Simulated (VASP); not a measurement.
BiTe, 2 atoms in the cell. Symmetry: Fm-3m, No. 225, cubic system. Conventional cell: a = 6.470 Å, b = 6.470 Å, c = 6.470 Å, α = 90.00°, β = 90.00°, γ = 90.00°. Bi (site symmetry m-3m) has 6 Te at 3.23 Å within 4.3 Å. Te (site symmetry m-3m) has 6 Bi at 3.23 Å within 4.3 Å. 

| Quantity | Value |
| --- | --- |
| Program | VASP 6.6.1 |
| Task | single point |
| Functional | r2SCAN |
| Potentials or basis | VASP PAW PBE potentials, release 64 (Bi_d, Te) |
| Cutoff | 550 eV |
| k mesh | 10 × 10 × 10 |
| Occupations | fermi-dirac, width 0.08 eV |
| Spin | no spin polarisation |
| Dipole correction | no |
| Further INCAR settings | ALGO = Normal; EDIFF = 1e-06; NBANDS = 18 |

Potentials or basis: VASP PAW PBE potentials, release 64 (Bi_d, Te).

Run with:

```bash
$ cat potpaw_PBE.64/Bi_d/POTCAR potpaw_PBE.64/Te/POTCAR > POTCAR
$ cp INCAR.step1 INCAR
$ mpirun -np 1 vasp_std > vasp.out
$ cp INCAR.step2 INCAR
$ mpirun -np 1 vasp_std > vasp.out
```

Hardware: 1 thread of Intel(R) Xeon(R) Processor (Emerald Rapids), with other jobs on the host.

Estimate the wall time of this run.

Run time: 4.2 min on 1 thread of Intel(R) Xeon(R) Processor (Emerald Rapids) (shared host), peak memory 0.25 GiB. Counts: k points 47.
